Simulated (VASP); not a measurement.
# Ga2O (Amm2) in VASP: further runs

Ga2O is run at these levels: PBE; tasks: single point, relaxation of cell and atoms.

Everything below comes from runs of VASP 6.6.1. Logs are shortened: lines on timing, memory, paths and dates and some standing lists are left out, and cuts for length are marked.

### Step 1. The cell of the first run

The typed cell holds 3 atoms: a = 2.875 Å, b = 4.680 Å, c = 4.680 Å, α = 121.32°, β = 90.00°, γ = 90.00°.

### Step 2. Single point, PBE

Input file INCAR:

```
SYSTEM = Ga2O
PREC = Accurate ; ENCUT = 520
EDIFF = 1E-7 ; ISMEAR = 0
SIGMA = 0.15 ; LREAL = .False.
LASPH = .True. ; NELM = 60
ALGO = Normal ; ISIF = 2
LWAVE = .False. ; LCHARG = .True.
GGA = PE ; LELF = .True.
LVHAR = .True. ; NBANDS = 23
```

Input file KPOINTS:

```
regular mesh
0
Gamma
  4 4 4
  0 0 0
```

Input file POSCAR:

```
Ga2O
1.0
    2.8751635032      0.0000000000      0.0000000000
    0.0000000000      4.0794277488      2.2932240579
    0.0000000000     -4.0794277488      2.2932240579
Ga O
2 1
Direct
    0.5000000000      0.4039942516      1.0388469166
    0.5000000000      1.0388469166      0.4039942516
    0.0000000000      0.2206161718      0.2206161718
```

Potentials or basis: VASP PAW PBE potentials, release 64 (Ga_d, O).

Launch:

```sh
$ cat potpaw_PBE.64/Ga_d/POTCAR potpaw_PBE.64/O/POTCAR > POTCAR
$ mpirun -np 1 vasp_std > vasp.out
```

OUTCAR:

```text
SYSTEM = Ga2O
   PREC = Accurate
   ENCUT = 520
   EDIFF = 1E-7
   ISMEAR = 0
   LREAL = .False.
   LASPH = .True.
   NELM = 60
   ISIF = 2
   GGA = PE

 ion  position               nearest neighbor table
   1  0.500  0.404  0.039-   3 2.07   3 2.07   2 2.54   2 2.54
   2  0.500  0.039  0.404-   3 2.07   3 2.07   1 2.54   1 2.54
   3  0.000  0.221  0.221-   1 2.07   2 2.07   1 2.07   2 2.07

  LATTYP: Found a base centered orthorhombic cell.
 ALAT       =     4.5864481158
 B/A-ratio  =     1.7789050027
 C/A-ratio  =     0.6268823784

  Lattice vectors:

 A1 = (   0.0000000000,   4.0794277488,   2.2932240579)
 A2 = (   0.0000000000,  -4.0794277488,   2.2932240579)
 A3 = (   2.8751635032,   0.0000000000,   0.0000000000)

Analysis of symmetry for initial positions (statically):
=====================================================================
 Subroutine PRICEL returns:
 Original cell was already a primitive cell.

 Routine SETGRP: Setting up the symmetry group for a
 base centered orthorhombic supercell.

 Subroutine GETGRP returns: Found  4 space group operations
 (whereof  4 operations were pure point group operations)
 out of a pool of  8 trial point group operations.

The static configuration has the point symmetry C_2v.

Analysis of symmetry for dynamics (positions and initial velocities):
=====================================================================
 Subroutine PRICEL returns:
 Original cell was already a primitive cell.

 Routine SETGRP: Setting up the symmetry group for a
 base centered orthorhombic supercell.

 Subroutine GETGRP returns: Found  4 space group operations
 (whereof  4 operations were pure point group operations)
 out of a pool of  8 trial point group operations.

The dynamic configuration has the point symmetry C_2v.

 Subroutine INISYM returns: Found  4 space group operations
 (whereof  4 operations are pure point group operations),
 and found     1 'primitive' translations

----------------------------------------------------------------------------------------

                                     Primitive cell

  volume of cell :      53.7945

  direct lattice vectors                    reciprocal lattice vectors
     2.875163503  0.000000000  0.000000000     0.347806307  0.000000000  0.000000000
     0.000000000  4.079427749  2.293224058     0.000000000  0.122566210  0.218033645
     0.000000000 -4.079427749  2.293224058     0.000000000 -0.122566210  0.218033645

  length of vectors
     2.875163503  4.679808472  4.679808472     0.347806307  0.250122263  0.250122263

  position of ions in fractional coordinates (direct lattice)
     0.500000000  0.403994252  0.038846917
     0.500000000  0.038846917  0.403994252
     0.000000000  0.220616172  0.220616172

  ion indices of the primitive-cell ions
   primitive index   ion index
                 1           1
                 2           2
                 3           3

----------------------------------------------------------------------------------------

 KPOINTS: regular mesh

Automatic generation of k-mesh.
 Grid dimensions read from file:
 generate k-points for:    4    4    4

 Generating k-lattice:

  Cartesian coordinates                     Fractional coordinates (reciprocal lattice)
     0.086951577  0.000000000  0.000000000     0.250000000  0.000000000  0.000000000
     0.000000000  0.030641553  0.054508411     0.000000000  0.250000000 -0.000000000
     0.000000000 -0.030641553  0.054508411     0.000000000 -0.000000000  0.250000000

  Length of vectors
     0.086951577  0.062530566  0.062530566

  Shift w.r.t. Gamma in fractional coordinates (k-lattice)
     0.000000000  0.000000000  0.000000000

 Subroutine IBZKPT returns following result:
 ===========================================

 Found     21 irreducible k-points:

 Following reciprocal coordinates:
            Coordinates               Weight
  0.000000  0.000000  0.000000      1.000000
  0.250000  0.000000  0.000000      2.000000
  0.500000  0.000000  0.000000      1.000000
  0.000000  0.250000  0.000000      4.000000
  0.250000  0.250000  0.000000      8.000000
  0.500000  0.250000  0.000000      4.000000
[... 13 lines left out ...]
  0.250000  0.500000  0.500000      2.000000
  0.500000  0.500000  0.500000      1.000000
   k-points           NKPTS =     21   k-points in BZ     NKDIM =     21   number of bands    NBANDS=     23
   number of dos      NEDOS =    301   number of ions     NIONS =      3
   total plane-waves  NPLWV =  31104
   dimension x,y,z NGX =    24 NGY =   36 NGZ =   36
   dimension x,y,z NGXF=    48 NGYF=   72 NGZF=   72
   ions per type =               2   1
   NGX,Y,Z   is equivalent  to a cutoff of  13.88, 12.79, 12.79 a.u.
   NGXF,Y,Z  is equivalent  to a cutoff of  27.75, 25.58, 25.58 a.u.
 SYSTEM =  Ga2O
   PREC   = accura    normal or accurate (medium, high low for compatibility)
   ISTART =      0    job   : 0-new  1-cont  2-samecut
   ICHARG =      2    charge: 1-file 2-atom 10-const
   ISPIN  =      1    spin polarized calculation?
   LNONCOLLINEAR =      F non collinear calculations
   LSORBIT =      F    spin-orbit coupling
   LASPH  =      T    aspherical Exc in radial PAW
   ENCUT  =  520.0 eV  38.22 Ry    6.18 a.u.   5.35  8.70  8.70*2*pi/ulx,y,z
   NELM   =     60;   NELMIN=  2; NELMDL= -5     # of ELM steps
   EDIFF  = 0.1E-06   stopping-criterion for ELM
   LREAL  =      F    real-space projection
   EDIFFG = 0.1E-05   stopping-criterion for IOM
   NSW    =      0    number of steps for IOM
   IBRION =     -1    ionic relax: 0-MD 1-quasi-New 2-CG
   NFREE  =      0    steps in history (QN), initial steepest desc. (CG)
   ISIF   =      2    stress and relaxation
   ISYM   =      2    0-nonsym 1-usesym 2-fastsym
   POTIM  = 0.5000    time-step for ionic-motion
   TEBEG  =    0.0;   TEEND  =   0.0 temperature during run
   PSTRESS=    0.0 pullay stress
   NELECT =      32.0000    total number of electrons
   NUPDOWN=      -1.0000    fix difference up-down
   EMIN   =  10.00;   EMAX   =-10.00  energy-range for DOS
   EFERMI =   0.00;   METHOD = LEGACY
   ISMEAR =     0;   SIGMA  =   0.15  broadening in eV -4-tet -1-fermi 0-gaus
   EFERMI_NEDOS =   21; number of points for ismear=-14 and -15
   IALGO  =     38    algorithm
   IMIX   =      4    mixing-type and parameters
     AMIX     =   0.40;   BMIX     =  1.00
     AMIX_MAG =   1.60;   BMIX_MAG =  1.00
  volume/ion in A,a.u.               =      17.93       121.01
  Fermi-wavevector in a.u.,A,eV,Ry     =   1.376825  2.601822 25.791843  1.895647
  Thomas-Fermi vector in A             =   2.502034
   LORBIT       =      0    0 simple, 1 ext, 2 COOP (PROOUT), +10 PAW based schemes
   GGA     = PE    functional components
   LHFCALC =     F    Hartree Fock is set to
   AEXX    =    0.0000 exact exchange contribution
   IVDW    =     0    specifies the selected vdW correction
   LEPSILON=     F    determine dielectric tensor
   LRPA    =     F    only Hartree local field effects (RPA)
 non-spin polarized calculation
 Gauss-broadening in eV      SIGMA  =   0.15
  energy-cutoff  :      520.00
  volume of cell :       53.79
 maximum number of plane-waves:      1464
 NGX is ok and might be reduce to    24
   NGX = 11   NGY = 17   NGZ = 17

 number of electron      32.0000007 magnetization

 Free energy of the ion-electron system (eV)
  ---------------------------------------------------
  ext. energy  EPLUGINS =         0.00000000
  ---------------------------------------------------
  free energy    TOTEN  =       -13.10876595 eV

  energy without entropy =      -13.09991619  energy(sigma->0) =      -13.10434107

 E-fermi :   3.9950     XC(G=0):  -9.7085

 val. band max:        3.9883326855   @ k =   0.2500  -0.2500   0.2500
 cond. band min:       4.1403841410   @ k =   0.0000   0.5000   0.5000
 fundamental gap:      0.1520514555
 Fermi energy:         3.9950064667

 k-point     1 :       0.0000    0.0000    0.0000
  band No.  band energies     occupation
      1     -15.9525      2.00000
      2     -11.4020      2.00000
      3     -11.2993      2.00000
      4     -11.2222      2.00000
      5     -11.2042      2.00000
      6     -11.1602      2.00000
[... 15 lines left out ...]
     22      13.1075      0.00000
     23      15.9514      0.00000

 k-point     2 :       0.2500    0.0000    0.0000
  band No.  band energies     occupation
      1     -15.6815      2.00000
      2     -11.3201      2.00000
      3     -11.2434      2.00000
      4     -11.2279      2.00000
      5     -11.2154      2.00000
      6     -11.1918      2.00000
[... 15 lines left out ...]
     22      11.4695      0.00000
     23      12.9925      0.00000

 k-point     3 :       0.5000    0.0000    0.0000
  band No.  band energies     occupation
      1     -15.3982      2.00000
      2     -11.3174      2.00000
      3     -11.3007      2.00000
      4     -11.2744      2.00000
      5     -11.1861      2.00000
      6     -11.1624      2.00000
[... 15 lines left out ...]
     22      10.8867      0.00000
     23      13.1035      0.00000

 k-point     4 :       0.0000    0.2500    0.0000
  band No.  band energies     occupation
      1     -15.9341      2.00000
      2     -11.4113      2.00000
      3     -11.3312      2.00000
      4     -11.2623      2.00000
      5     -11.2280      2.00000
      6     -11.2255      2.00000
[... 15 lines left out ...]
     22      13.2905      0.00000
     23      15.6637      0.00000

 k-point     5 :       0.2500    0.2500    0.0000
  band No.  band energies     occupation
      1     -15.6713      2.00000
      2     -11.3462      2.00000
      3     -11.2936      2.00000
      4     -11.2474      2.00000
      5     -11.2328      2.00000
      6     -11.1881      2.00000
[... 15 lines left out ...]
     22      12.0706      0.00000
     23      13.9466      0.00000

 k-point     6 :       0.5000    0.2500    0.0000
  band No.  band energies     occupation
      1     -15.3970      2.00000
      2     -11.3418      2.00000
      3     -11.3238      2.00000
      4     -11.2723      2.00000
      5     -11.2487      2.00000
      6     -11.1571      2.00000
[... 15 lines left out ...]
     22      13.3995      0.00000
     23      13.5044      0.00000

 k-point     7 :       0.0000    0.5000    0.0000
  band No.  band energies     occupation
      1     -15.9156      2.00000
      2     -11.4360      2.00000
      3     -11.3457      2.00000
      4     -11.2907      2.00000
      5     -11.2673      2.00000
      6     -11.2305      2.00000
[... 275 lines left out ...]
     22      12.7067      0.00000
     23      13.4157      0.00000

 k-point    18 :       0.5000   -0.2500    0.2500
  band No.  band energies     occupation
      1     -15.4002      2.00000
      2     -11.3293      2.00000
      3     -11.3058      2.00000
      4     -11.2726      2.00000
      5     -11.2187      2.00000
      6     -11.2073      2.00000
[... 15 lines left out ...]
     22      11.8819      0.00000
     23      12.0528      0.00000

 k-point    19 :       0.0000    0.5000    0.5000
  band No.  band energies     occupation
      1     -15.8964      2.00000
      2     -11.4795      2.00000
      3     -11.3136      2.00000
      4     -11.2545      2.00000
      5     -11.2065      2.00000
      6     -11.1649      2.00000
[... 15 lines left out ...]
     22      14.4908      0.00000
     23      16.7157      0.00000

 k-point    20 :       0.2500    0.5000    0.5000
  band No.  band energies     occupation
      1     -15.6542      2.00000
      2     -11.3559      2.00000
      3     -11.2917      2.00000
      4     -11.2553      2.00000
      5     -11.2383      2.00000
      6     -11.1963      2.00000
[... 15 lines left out ...]
     22      13.8083      0.00000
     23      13.9099      0.00000

 k-point    21 :       0.5000    0.5000    0.5000
  band No.  band energies     occupation
      1     -15.4024      2.00000
      2     -11.3405      2.00000
      3     -11.3099      2.00000
      4     -11.2739      2.00000
      5     -11.2474      2.00000
      6     -11.2236      2.00000
[... 15 lines left out ...]
     22      11.6290      0.00000
     23      12.3424      0.00000

------------------------ aborting loop because EDIFF is reached ----------------------------------------

  FORCE on cell =-STRESS in cart. coord.  units (eV):
  Direction    XX          YY          ZZ          XY          YZ          ZX
  --------------------------------------------------------------------------------------
  -------------------------------------------------------------------------------------
  Total        0.0966175      0.2479893     -0.1374537      0.0000000      0.0000000      0.0000000
  in kB        2.8775855      7.3859302     -4.0938204      0.0000000      0.0000000      0.0000000
  external PRESSURE =       2.0565651 kB  Pullay stress =       0.0000000 kB

 VOLUME and BASIS-vectors are now :
 -----------------------------------------------------------------------------
  energy-cutoff  :      520.00
  volume of cell :       53.79
      direct lattice vectors                 reciprocal lattice vectors
     2.875163503  0.000000000  0.000000000     0.347806307  0.000000000  0.000000000
     0.000000000  4.079427749  2.293224058     0.000000000  0.122566210  0.218033645
     0.000000000 -4.079427749  2.293224058     0.000000000 -0.122566210  0.218033645

 POSITION                                       TOTAL-FORCE (eV/Angst)
 -----------------------------------------------------------------------------------
      1.43758      1.48959      1.01553         0.000000      0.054461     -0.001853
      1.43758     -1.48959      1.01553         0.000000     -0.054461     -0.001853
      0.00000      0.00000      1.01184         0.000000      0.000000      0.003707
 -----------------------------------------------------------------------------------
    total drift:                                0.000000     -0.000000     -0.000134

  FREE ENERGIE OF THE ION-ELECTRON SYSTEM (eV)
  ---------------------------------------------------
  free  energy   TOTEN  =       -13.1087659545 eV

  energy  without entropy=      -13.0999161853  energy(sigma->0) =      -13.10434107
```

It took 29 s on 1 thread of AMD EPYC 7R13 (Zen 3), shared host; peak memory 0.15 GiB.

Results:

```yaml
Free_energy: -13.1088 eV
Pressure: 0.2 GPa
Largest_force: 0.054 eV/Å
Band_gap_on_the_k_mesh: zero (band 16 reaches 4.44 eV, above the bottom of band 17 at 3.14 eV)
```

Forces on the atoms (eV/Å):
```
Ga   0.000  0.054 -0.002
Ga   0.000 -0.054 -0.002
O    0.000  0.000  0.004
```

Levels at points of the mesh, in eV from the Fermi level:
```tsv
k point	band 13	band 14	band 15	band 16	band 17	band 18	band 19	band 20
(0.00, 0.00, 0.00)	-7.23	-4.21	-3.89	-1.44	0.91	4.53	4.78	5.65
(0.50, 0.00, 0.00)	-5.66	-3.41	-3.05	-1.66	1.25	1.29	4.97	5.98
(0.00, 0.50, 0.00)	-6.22	-5.16	-3.85	-2.36	1.88	4.36	7.07	8.01
(0.50, 0.50, 0.00)	-6.10	-3.77	-3.58	-2.12	0.17	2.30	3.23	6.49
(0.00, 0.50, 0.50)	-5.04	-3.81	-3.18	-1.13	-0.01	0.15	7.30	8.02
(0.50, 0.50, 0.50)	-6.59	-5.26	-3.47	0.44	1.17	3.50	3.81	4.67
```

Caveat: the k points lie up to 0.55 Å⁻¹ apart.

[end of part 1 of 2]
